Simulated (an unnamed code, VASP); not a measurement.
# One calculation of Hg, two programs

Contents of INCAR:

```
PREC     = Accurate       # precision mode
ENCUT    = 500            # plane-wave cutoff, eV
EDIFF    = 1E-6           # SCF threshold, eV
ISMEAR   = -1             # smearing method
SIGMA    = 0.03           # smearing width, eV
LREAL    = False          # projectors in reciprocal space
LASPH    = True           # aspherical terms in the spheres
NELM     = 120            # most SCF steps
ALGO     = Normal         # electronic algorithm
ISIF     = 2              # what is computed and relaxed
LWAVE    = False          # write WAVECAR
LCHARG   = False          # write CHGCAR
GGA      = CA             # functional
NBANDS   = 16             # bands
GGA_COMPAT= False
```

Contents of KPOINTS:

```
Automatic mesh
0
Gamma
  11 11 11
```

The input POSCAR:

```
Hg
1.0
    1.7463233735      1.0082402698      2.1478810803
   -1.7463233735      1.0082402698      2.1478810803
    0.0000000000     -2.0164805396      2.1478810803
Hg
1
Direct
    0.0000000000      1.0000000000      0.0000000000
```

Input for the unnamed code:

```yaml
crystal:
  lattice:
    - [1.7463233735, 1.0082402698, 2.1478810803]
    - [-1.7463233735, 1.0082402698, 2.1478810803]
    - [0.0, -2.0164805396, 2.1478810803]
  atoms:
    - { symbol: Hg, position: [0.0, 1.0, 0.0] }
hamiltonian:
  xc: lda
  pseudopotentials:
    kind: paw
    paw:
      Hg: "pseudopotentials/Hg.paw"
basis:
  ecutwfc: 420
  fft_grid_basis: typed
kpoints:
  mp_grid: { grid: [11, 11, 11], shift: [0, 0, 0] }
magnetization:
  spin_polarized: false
scf:
  occupations: { method: fermi_dirac, width: 0.03 }
  lower_state_search: "off"
output:
  stress: true
```

Alike in both runs: task single point; functional LDA; k mesh 11 × 11 × 11; occupations fermi-dirac, width 0.03 eV; no spin polarisation.

```csv
,VASP,unnamed code
version,VASP 6.6.1,unnamed code
potentials or method,"VASP PAW LDA potentials, release 64 (Hg_sv_GW), cutoff 500 eV","plane waves (420 eV) with PAW, scalar-relativistic"
valence electrons in the cell,20,20
```

The unnamed code gave:

- pressure (GPa): 0.1
- traceless stress, the component that is largest in VASP (GPa): 0.11

Which values does VASP return?

Pressure (GPa): -1.0; traceless stress, the component that is largest in VASP (GPa): 0.24.

LDA's correlation is that of Perdew and Zunger in VASP and of Perdew and Wang (1992) in the unnamed code.

Spin-orbit coupling is off throughout.

Run times:

- unnamed code: 0.95 s of wall time on 2 threads of an Arm Neoverse V2, started by `dft run input.yaml --threads 2 --pin off --max-ram 5120MiB --backend cpu --events-out ev --progress --plain --runs-dir out`.

Each time is that of a single run on a shared host, so it is rough. A run may also have computed things that aren't shown. The unnamed code was a development build.
